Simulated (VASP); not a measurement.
# CdS (R3m) in VASP: further runs

Runs on CdS. Level: PBEsol. Tasks: single point.

Everything below comes from runs of VASP 6.6.1. Logs are shortened: lines on timing, memory, paths and dates and some standing lists are left out, and cuts for length are marked.

### Step 1. The cell of the first run

Symmetry: R3m, No. 160, trigonal system. The conventional cell has a = 3.983 Å, b = 3.983 Å, c = 10.399 Å, α = 90.00°, β = 90.00°, γ = 120.00°. Within 3.3 Å of Cd (site symmetry 3m) lie 4 S at 2.49 to 2.50 Å. Within 3.3 Å of S (site symmetry 3m) lie 4 Cd at 2.49 to 2.50 Å.

### Step 2. Single point, PBEsol

The input, INCAR:

```
SYSTEM = CdS
  ALGO = Normal
  EDIFF = 1E-7
  ENCUT = 520
  GGA = PS
  ISIF = 2
  ISMEAR = 0
  LASPH = .TRUE.
  LCHARG = .TRUE.
  LELF = .TRUE.
  LREAL = .FALSE.
  LVHAR = .TRUE.
  LWAVE = .FALSE.
  NBANDS = 16
  NELM = 100
  PREC = Accurate
  SIGMA = 0.02
```

The input, KPOINTS:

```
k-points
0
G
  9 9 8
  0 0 0
```

The input, POSCAR:

```
CdS
1.0
    3.9832742416      0.0000000002      0.0000541454
   -1.9916371206      3.4496166835     -0.0000541454
    1.9916846952     -1.1498996949      3.4663298087
Cd S
1 1
Direct
   -0.0047638038      0.0047638038      0.0142882838
    0.7547638038      0.2452361962      0.7357117162
```

Potentials or basis: VASP PAW PBE potentials, release 64 (Cd, S).

Command:

```
$ cat potpaw_PBE.64/Cd/POTCAR potpaw_PBE.64/S/POTCAR > POTCAR
$ mpirun -np 1 vasp_std > vasp.out
```

OUTCAR:

```text
SYSTEM = CdS
   EDIFF = 1E-7
   ENCUT = 520
   GGA = PS
   ISIF = 2
   ISMEAR = 0
   LASPH = .TRUE.
   LREAL = .FALSE.
   NELM = 100
   PREC = Accurate

 ion  position               nearest neighbor table
   1  0.995  0.005  0.014-   2 2.49   2 2.49   2 2.49   2 2.50
   2  0.755  0.245  0.736-   1 2.49   1 2.49   1 2.49   1 2.50

  LATTYP: Found a base centered monoclinic cell.
 ALAT       =     6.8992333675
 B/A-ratio  =     0.5773502692
 C/A-ratio  =     0.6029467214
 COS(beta)  =    -0.5528667291

  Lattice vectors:

 A1 = (  -1.9916371206,   3.4496166835,  -0.0000541454)
 A2 = (  -3.9832742416,  -0.0000000002,  -0.0000541454)
 A3 = (   1.9916846952,  -1.1498996949,   3.4663298087)

Analysis of symmetry for initial positions (statically):
=====================================================================
 Subroutine PRICEL returns:
 Original cell was already a primitive cell.

 Routine SETGRP: Setting up the symmetry group for a
 base centered monoclinic supercell.

 Subroutine GETGRP returns: Found  2 space group operations
 (whereof  2 operations were pure point group operations)
 out of a pool of  4 trial point group operations.

The static configuration has the point symmetry C_1h.

Analysis of symmetry for dynamics (positions and initial velocities):
=====================================================================
 Subroutine PRICEL returns:
 Original cell was already a primitive cell.

 Routine SETGRP: Setting up the symmetry group for a
 base centered monoclinic supercell.

 Subroutine GETGRP returns: Found  2 space group operations
 (whereof  2 operations were pure point group operations)
 out of a pool of  4 trial point group operations.

The dynamic configuration has the point symmetry C_1h.

 Subroutine INISYM returns: Found  2 space group operations
 (whereof  2 operations are pure point group operations),
 and found     1 'primitive' translations

----------------------------------------------------------------------------------------

                                     Primitive cell

  volume of cell :      47.6295

  direct lattice vectors                    reciprocal lattice vectors
     3.983274242  0.000000000  0.000054145     0.251051057  0.144942886 -0.096166489
    -1.991637121  3.449616683 -0.000054145    -0.000001307  0.289888035  0.096166489
     1.991684695 -1.149899695  3.466329809    -0.000003922  0.000002264  0.288492575

  length of vectors
     3.983274242  3.983274242  4.159870139     0.305422767  0.305422767  0.288492576

  position of ions in fractional coordinates (direct lattice)
     0.995236196  0.004763804  0.014288284
     0.754763804  0.245236196  0.735711716

  ion indices of the primitive-cell ions
   primitive index   ion index
                 1           1
                 2           2

----------------------------------------------------------------------------------------

 KPOINTS: k-points

Automatic generation of k-mesh.
 Grid dimensions read from file:
 generate k-points for:    9    9    8

 Generating k-lattice:

  Cartesian coordinates                     Fractional coordinates (reciprocal lattice)
     0.027894562  0.016104765 -0.010685165     0.111111111 -0.000000000 -0.000000000
    -0.000000145  0.032209782  0.010685165    -0.000000000  0.111111111 -0.000000000
    -0.000000490  0.000000283  0.036061572    -0.000000000  0.000000000  0.125000000

  Length of vectors
     0.033935863  0.033935863  0.036061572

  Shift w.r.t. Gamma in fractional coordinates (k-lattice)
     0.000000000  0.000000000  0.000000000

 Subroutine IBZKPT returns following result:
 ===========================================

 Found    185 irreducible k-points:

 Following reciprocal coordinates:
            Coordinates               Weight
  0.000000  0.000000  0.000000      1.000000
  0.111111  0.000000  0.000000      4.000000
  0.222222  0.000000  0.000000      4.000000
  0.333333  0.000000  0.000000      4.000000
  0.444444  0.000000  0.000000      4.000000
  0.111111  0.111111  0.000000      2.000000
[... 16 lines left out ...]
 -0.333333  0.333333  0.000000      2.000000
  0.444444  0.444444  0.000000      2.000000
 [... further k-points ...]
   k-points           NKPTS =    185   k-points in BZ     NKDIM =    185   number of bands    NBANDS=     16
   number of dos      NEDOS =    301   number of ions     NIONS =      2
   total plane-waves  NPLWV =  28800
   dimension x,y,z NGX =    30 NGY =   30 NGZ =   32
   dimension x,y,z NGXF=    60 NGYF=   60 NGZF=   64
   ions per type =               1   1
   NGX,Y,Z   is equivalent  to a cutoff of  12.52, 12.52, 12.79 a.u.
   NGXF,Y,Z  is equivalent  to a cutoff of  25.04, 25.04, 25.58 a.u.
 SYSTEM =  CdS
   PREC   = accura    normal or accurate (medium, high low for compatibility)
   ISTART =      0    job   : 0-new  1-cont  2-samecut
   ICHARG =      2    charge: 1-file 2-atom 10-const
   ISPIN  =      1    spin polarized calculation?
   LNONCOLLINEAR =      F non collinear calculations
   LSORBIT =      F    spin-orbit coupling
   LASPH  =      T    aspherical Exc in radial PAW
   ENCUT  =  520.0 eV  38.22 Ry    6.18 a.u.   7.41  7.41  7.73*2*pi/ulx,y,z
   NELM   =    100;   NELMIN=  2; NELMDL= -5     # of ELM steps
   EDIFF  = 0.1E-06   stopping-criterion for ELM
   LREAL  =      F    real-space projection
   EDIFFG = 0.1E-05   stopping-criterion for IOM
   NSW    =      0    number of steps for IOM
   IBRION =     -1    ionic relax: 0-MD 1-quasi-New 2-CG
   NFREE  =      0    steps in history (QN), initial steepest desc. (CG)
   ISIF   =      2    stress and relaxation
   ISYM   =      2    0-nonsym 1-usesym 2-fastsym
   POTIM  = 0.5000    time-step for ionic-motion
   TEBEG  =    0.0;   TEEND  =   0.0 temperature during run
   PSTRESS=    0.0 pullay stress
   NELECT =      18.0000    total number of electrons
   NUPDOWN=      -1.0000    fix difference up-down
   EMIN   =  10.00;   EMAX   =-10.00  energy-range for DOS
   EFERMI =   0.00;   METHOD = LEGACY
   ISMEAR =     0;   SIGMA  =   0.02  broadening in eV -4-tet -1-fermi 0-gaus
   EFERMI_NEDOS =   21; number of points for ismear=-14 and -15
   IALGO  =     38    algorithm
   IMIX   =      4    mixing-type and parameters
     AMIX     =   0.40;   BMIX     =  1.00
     AMIX_MAG =   1.60;   BMIX_MAG =  1.00
  volume/ion in A,a.u.               =      23.81       160.71
  Fermi-wavevector in a.u.,A,eV,Ry     =   1.183605  2.236690 19.060691  1.400921
  Thomas-Fermi vector in A             =   2.319836
   LORBIT       =      0    0 simple, 1 ext, 2 COOP (PROOUT), +10 PAW based schemes
   GGA     = PS    functional components
   LHFCALC =     F    Hartree Fock is set to
   AEXX    =    0.0000 exact exchange contribution
   IVDW    =     0    specifies the selected vdW correction
   LEPSILON=     F    determine dielectric tensor
   LRPA    =     F    only Hartree local field effects (RPA)
 non-spin polarized calculation
 Gauss-broadening in eV      SIGMA  =   0.02
  energy-cutoff  :      520.00
  volume of cell :       47.63
 maximum number of plane-waves:      1300
 NGX is ok and might be reduce to    30

 number of electron      17.9999999 magnetization

 Free energy of the ion-electron system (eV)
  ---------------------------------------------------
  ext. energy  EPLUGINS =         0.00000000
  ---------------------------------------------------
  free energy    TOTEN  =        -6.77494013 eV

  energy without entropy =       -6.77494013  energy(sigma->0) =       -6.77494013

 E-fermi :   1.8059     XC(G=0):  -9.5782

 val. band max:        1.6633415186   @ k =   0.0000   0.0000   0.0000
 cond. band min:       2.6032515670   @ k =   0.0000   0.0000   0.0000
 fundamental gap:      0.9399100484
 Fermi energy:         1.8058590531

 k-point     1 :       0.0000    0.0000    0.0000
  band No.  band energies     occupation
      1     -11.0606      2.00000
      2      -6.3530      2.00000
      3      -6.2927      2.00000
      4      -6.2926      2.00000
      5      -5.7781      2.00000
      6      -5.7781      2.00000
[... 8 lines left out ...]
     15      13.0752      0.00000
     16      13.0755      0.00000

 k-point     2 :       0.1111    0.0000    0.0000
  band No.  band energies     occupation
      1     -11.0026      2.00000
      2      -6.3326      2.00000
      3      -6.2737      2.00000
      4      -6.2503      2.00000
      5      -5.7816      2.00000
      6      -5.7776      2.00000
[... 8 lines left out ...]
     15      12.5687      0.00000
     16      13.4943      0.00000

 k-point     3 :       0.2222    0.0000    0.0000
  band No.  band energies     occupation
      1     -10.8549      2.00000
      2      -6.2800      2.00000
      3      -6.2313      2.00000
      4      -6.1011      2.00000
      5      -5.7839      2.00000
      6      -5.7685      2.00000
[... 8 lines left out ...]
     15      12.3377      0.00000
     16      12.8694      0.00000

 k-point     4 :       0.3333    0.0000    0.0000
  band No.  band energies     occupation
      1     -10.6866      2.00000
      2      -6.2271      2.00000
      3      -6.1960      2.00000
      4      -5.8174      2.00000
      5      -5.7514      2.00000
      6      -5.7416      2.00000
[... 8 lines left out ...]
     15      12.4465      0.00000
     16      13.0639      0.00000

 k-point     5 :       0.4444    0.0000    0.0000
  band No.  band energies     occupation
      1     -10.5776      2.00000
      2      -6.2007      2.00000
      3      -6.1814      2.00000
      4      -5.7614      2.00000
      5      -5.7132      2.00000
      6      -5.4053      2.00000
[... 8 lines left out ...]
     15      13.2017      0.00000
     16      14.3718      0.00000

 k-point     6 :       0.1111    0.1111    0.0000
  band No.  band energies     occupation
      1     -10.9129      2.00000
      2      -6.3068      2.00000
      3      -6.2391      2.00000
      4      -6.1746      2.00000
      5      -5.7976      2.00000
      6      -5.7607      2.00000
[... 8 lines left out ...]
     15      12.4749      0.00000
     16      14.3170      0.00000

 k-point     7 :       0.2222    0.1111    0.0000
  band No.  band energies     occupation
      1     -10.7578      2.00000
      2      -6.2489      2.00000
      3      -6.1972      2.00000
      4      -5.9913      2.00000
      5      -5.8024      2.00000
      6      -5.7238      2.00000
[... 8 lines left out ...]
     15      13.0008      0.00000
     16      13.8248      0.00000

 k-point     8 :       0.3333    0.1111   -0.0000
  band No.  band energies     occupation
      1     -10.6113      2.00000
      2      -6.1964      2.00000
      3      -6.1730      2.00000
      4      -5.8052      2.00000
      5      -5.7607      2.00000
      6      -5.5603      2.00000
[... 8 lines left out ...]
     15      13.1598      0.00000
     16      14.3734      0.00000

 k-point     9 :       0.4444    0.1111   -0.0000
  band No.  band energies     occupation
      1     -10.5419      2.00000
      2      -6.1797      2.00000
      3      -6.1600      2.00000
      4      -5.7689      2.00000
      5      -5.7310      2.00000
      6      -5.2929      2.00000
[... 8 lines left out ...]
     15      13.1598      0.00000
     16      14.5717      0.00000
[... 172 lines left out ...]
 k-point    19 :      -0.2222    0.2222    0.0000
  band No.  band energies     occupation
      1     -10.7953      2.00000
      2      -6.2211      2.00000
      3      -6.1575      2.00000
      4      -6.1433      2.00000
      5      -5.8113      2.00000
      6      -5.7366      2.00000
[... 8 lines left out ...]
     15      13.3771      0.00000
     16      15.7711      0.00000

 k-point    20 :       0.3333    0.3333    0.0000
  band No.  band energies     occupation
      1     -10.4544      2.00000
      2      -6.1359      2.00000
      3      -6.0359      2.00000
      4      -5.8287      2.00000
      5      -5.7602      2.00000
      6      -5.1346      2.00000
[... 8 lines left out ...]
     15      12.9182      0.00000
     16      16.0866      0.00000

 k-point    21 :       0.4444    0.3333    0.0000
  band No.  band energies     occupation
      1     -10.4433      2.00000
      2      -6.1160      2.00000
      3      -5.9918      2.00000
      4      -5.8931      2.00000
      5      -5.7192      2.00000
      6      -5.1880      2.00000
[... 8 lines left out ...]
     15      13.8349      0.00000
     16      15.4090      0.00000

 k-point    22 :      -0.4444    0.3333    0.0000
  band No.  band energies     occupation
      1     -10.4920      2.00000
      2      -6.0997      2.00000
      3      -5.9963      2.00000
      4      -5.9616      2.00000
      5      -5.6959      2.00000
      6      -5.4550      2.00000
[... 8 lines left out ...]
     15      14.0404      0.00000
     16      15.6826      0.00000

 k-point    23 :      -0.3333    0.3333    0.0000
  band No.  band energies     occupation
      1     -10.5804      2.00000
      2      -6.1026      2.00000
      3      -6.0354      2.00000
      4      -6.0330      2.00000
      5      -5.7014      2.00000
      6      -5.6732      2.00000
[... 8 lines left out ...]
     15      13.6897      0.00000
     16      16.6950      0.00000

 k-point    24 :       0.4444    0.4444    0.0000
  band No.  band energies     occupation
      1     -10.4245      2.00000
      2      -6.0982      2.00000
      3      -5.9414      2.00000
      4      -5.9259      2.00000
      5      -5.6873      2.00000
      6      -5.2475      2.00000
[... 8 lines left out ...]
     15      14.1361      0.00000
     16      15.0724      0.00000

 [... further k-points ...]

------------------------ aborting loop because EDIFF is reached ----------------------------------------

  FORCE on cell =-STRESS in cart. coord.  units (eV):
  Direction    XX          YY          ZZ          XY          YZ          ZX
  --------------------------------------------------------------------------------------
  -------------------------------------------------------------------------------------
  Total        1.1295441      1.1296338      0.1160316      0.0000777     -0.0001282      0.0002221
  in kB       37.9959543     37.9989731      3.9031068      0.0026143     -0.0043136      0.0074713
  external PRESSURE =      26.6326781 kB  Pullay stress =       0.0000000 kB

 VOLUME and BASIS-vectors are now :
 -----------------------------------------------------------------------------
  energy-cutoff  :      520.00
  volume of cell :       47.63
      direct lattice vectors                 reciprocal lattice vectors
     3.983274242  0.000000000  0.000054145     0.251051057  0.144942886 -0.096166489
    -1.991637121  3.449616683 -0.000054145    -0.000001307  0.289888035  0.096166489
     1.991684695 -1.149899695  3.466329809    -0.000003922  0.000002264  0.288492575

 POSITION                                       TOTAL-FORCE (eV/Angst)
 -----------------------------------------------------------------------------------
      3.98327      0.00000      0.04958        -0.000042      0.000024      0.011918
      3.98332     -0.00002      2.55025         0.000042     -0.000024     -0.011918
 -----------------------------------------------------------------------------------
    total drift:                               -0.000300      0.000173      0.000095

  FREE ENERGIE OF THE ION-ELECTRON SYSTEM (eV)
  ---------------------------------------------------
  free  energy   TOTEN  =        -6.7749401278 eV

  energy  without entropy=       -6.7749401278  energy(sigma->0) =       -6.77494013
```

Wall time 2.3 min (1 thread of Oxide Virtual Turin-like, shared host); peak memory 0.24 GiB.

Results:

```
Free energy            : -6.7749 eV
Pressure               : 2.7 GPa
Largest force          : 0.012 eV/Å
Band gap on the k mesh : 0.94 eV
```

Forces in eV/Å, atoms in the order of the input:
```
Cd   0.000  0.000  0.012
S    0.000  0.000 -0.012
```

Stress tensor (GPa, compression positive):
```
3.80 0.00 0.00
0.00 3.80 0.00
0.00 0.00 0.39
```

Levels at points of the mesh, in eV from the valence-band top:
| k point | band 5 | band 6 | band 7 | band 8 | band 9 | band 10 | band 11 | band 12 | band 13 | band 14 |
| --- | --- | --- | --- | --- | --- | --- | --- | --- | --- | --- |
| (0.00, 0.00, 0.00) | -7.44 | -7.44 | -0.31 | 0.00 | 0.00 | 0.94 | 5.90 | 6.64 | 6.64 | 11.32 |
| (0.00, 0.00, 0.50) | -7.41 | -7.14 | -5.01 | -0.76 | -0.76 | 3.27 | 7.07 | 7.21 | 7.21 | 11.12 |

Caveat: the PAW data sets were made with another functional, which shifts forces and pressure a little.

### Step 3. Single point, PBEsol

The input, INCAR:

```
SYSTEM = CdS
ALGO = Normal
EDIFF = 1E-6
ENCUT = 520
GGA = PS
ISIF = 2
ISMEAR = 0
ISYM = 0
LASPH = .True.
LCHARG = .False.
LREAL = .False.
LWAVE = .False.
NBANDS = 16
NELM = 100
PREC = Accurate
SIGMA = 0.02
```

The input, KPOINTS:

```
k-points
0
Gamma
  9 9 8
  0 0 0
```

POSCAR is that of step 2.

Potentials or basis: VASP PAW PBE potentials, release 64 (Cd, S).

Command:

```
$ cat potpaw_PBE.64/Cd/POTCAR potpaw_PBE.64/S/POTCAR > POTCAR
$ mpirun -np 1 vasp_std > vasp.out
```

Wall time 3.9 min (1 thread of Oxide Virtual Turin-like, shared host); peak memory 0.33 GiB.

It converged, with:

| Quantity | Value |
| --- | --- |
| Free energy | -6.7749 eV |
| Pressure | 2.7 GPa |
| Largest force | 0.012 eV/Å |
| Band gap on the k mesh | 0.94 eV |

Forces in eV/Å, atoms in the order of the input:
```
Cd   0.000  0.000  0.012
S    0.000  0.000 -0.012
```

Stress tensor (GPa, compression positive):
```
3.79 0.00 0.00
0.00 3.79 0.00
0.00 0.00 0.38
```

Levels at points of the mesh, in eV from the valence-band top:
| k point | band 6 | band 7 | band 8 | band 9 | band 10 | band 11 | band 12 | band 13 |
| --- | --- | --- | --- | --- | --- | --- | --- | --- |
| (0.00, 0.00, 0.00) | -7.44 | -0.31 | 0.00 | 0.00 | 0.94 | 5.90 | 6.64 | 6.64 |
| (0.00, 0.00, 0.50) | -7.14 | -5.01 | -0.76 | -0.76 | 3.27 | 7.07 | 7.21 | 7.21 |

Caveat: the PAW data sets were made with another functional, which shifts forces and pressure a little.

### Step 4. Single point, PBEsol

This run uses another cell than the first one, of 24.05 Å³/atom.

The input, INCAR:

```
  PREC = Accurate
  ENCUT = 520
  EDIFF = 1E-6
  ISMEAR = 0
  SIGMA = 0.02
  LREAL = F
  LASPH = T
  NELM = 80
  ALGO = Normal
  ISIF = 2
  LWAVE = F
  LCHARG = T
  GGA = PS
  LELF = T
  LVHAR = T
  NBANDS = 16
  ISYM = 0
```

The input, KPOINTS:

```
Automatic mesh
0
Gamma
  9 9 8
```

The input, POSCAR:

```
CdS
1.0
    3.9832742419      0.0000000000      0.0000000000
   -1.9916371210      3.4496166838      0.0000000000
    1.9916371210     -1.1498722279      3.4998730803
Cd S
1 1
Direct
    0.0000000000      0.0000000000      0.0000000000
    0.7500000000      0.2500000000      0.7500000000
```

Command:

```
$ cat potpaw_PBE.64/Cd/POTCAR potpaw_PBE.64/S/POTCAR > POTCAR
$ mpirun -np 1 vasp_std > vasp.out
```

It took 5.5 min on 1 thread of Oxide Virtual Turin-like, shared host; peak memory 0.33 GiB.

The run converged. Its results:

```yaml
Free_energy: -6.7422 eV
Pressure: 2.8 GPa
Largest_force: 0.527 eV/Å
Band_gap_on_the_k_mesh: 0.95 eV
```

Forces on the atoms (eV/Å):
```
Cd   0.000  0.000  0.527
S    0.000  0.000 -0.527
```

Stress tensor (GPa, compression positive):
```
 5.41  0.00  0.00
 0.00  5.41  0.00
 0.00  0.00 -2.53
```

Levels at points of the mesh, in eV from the valence-band top:
```
           k point  band 5  band 6  band 7  band 8  band 9  band 10  band 11  band 12  band 13  band 14
(0.00, 0.00, 0.00)   -7.43   -7.43   -0.30    0.00    0.00     0.95     5.78     6.69     6.69    11.27
(0.00, 0.00, 0.50)   -7.39   -7.11   -4.73   -0.64   -0.64     3.16     6.93     7.15     7.15    11.20
```

Caveat: the stress differs along the axes, from -3 to 5 GPa; the PAW data sets were made with another functional, which shifts forces and pressure a little.
